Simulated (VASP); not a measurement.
Input of a VASP 6.6.1 run:

The input POSCAR:

```
CdBr
1.0
    0.0000000000      3.0723910300      3.0723910300
    3.0723910300      0.0000000000      3.0723910300
    3.0723910300      3.0723910300      0.0000000000
Cd Br
1 1
Direct
    0.0000000000      0.0000000000      0.0000000000
    0.5000000000      0.5000000000      0.5000000000
```

Contents of INCAR.step1:

```
SYSTEM = CdBr
PREC = Accurate
ENCUT = 520
EDIFF = 1E-5
ISMEAR = -1
SIGMA = 0.1
LREAL = .False.
LASPH = .True.
NELM = 80
ALGO = Normal
ISIF = 2
LWAVE = .True.
LCHARG = .False.
NBANDS = 16
GGA = PE
```

Contents of INCAR.step2:

```
SYSTEM = CdBr
PREC = Accurate
ENCUT = 520
EDIFF = 1E-6
ISMEAR = -1
SIGMA = 0.1
LREAL = .False.
LASPH = .True.
NELM = 80
ALGO = Normal
ISIF = 2
LWAVE = .False.
LCHARG = .False.
GGA = PE
LHFCALC = .True.
AEXX = 0.25
PRECFOCK = Normal
NBANDS = 16
ISTART = 1
```

The input KPOINTS:

```
Automatic mesh
0
Gamma
  4 4 4
  0 0 0
```

Potentials or basis: VASP PAW PBE potentials, release 64 (Cd, Br).

Run with:

```bash
$ cat potpaw_PBE.64/Cd/POTCAR potpaw_PBE.64/Br/POTCAR > POTCAR
$ cp INCAR.step1 INCAR
$ mpirun -np 1 vasp_std > vasp.out
$ cp INCAR.step2 INCAR
$ mpirun -np 1 vasp_std > vasp.out
```

Q: What does it give for the pressure?

A: 0.7 GPa.

Q: Estimate the band gap on the k mesh.

A: Zero (an odd number of electrons rules out a gap without spin polarisation).

Caveat: the k points lie up to 0.44 Å⁻¹ apart, too coarse for converged energies and pressures of a metal; the PAW data sets were made with another functional, which shifts forces and pressure a little; an odd number of electrons without spin polarisation forces a metal; a magnetic or distorted state may lie lower.

Cost: the PBE0 single point behind this (2 atoms in its input) took 10 min on one MPI rank of Intel Xeon Platinum 8488C (Sapphire Rapids). The host was shared with other jobs, which can slow a run.
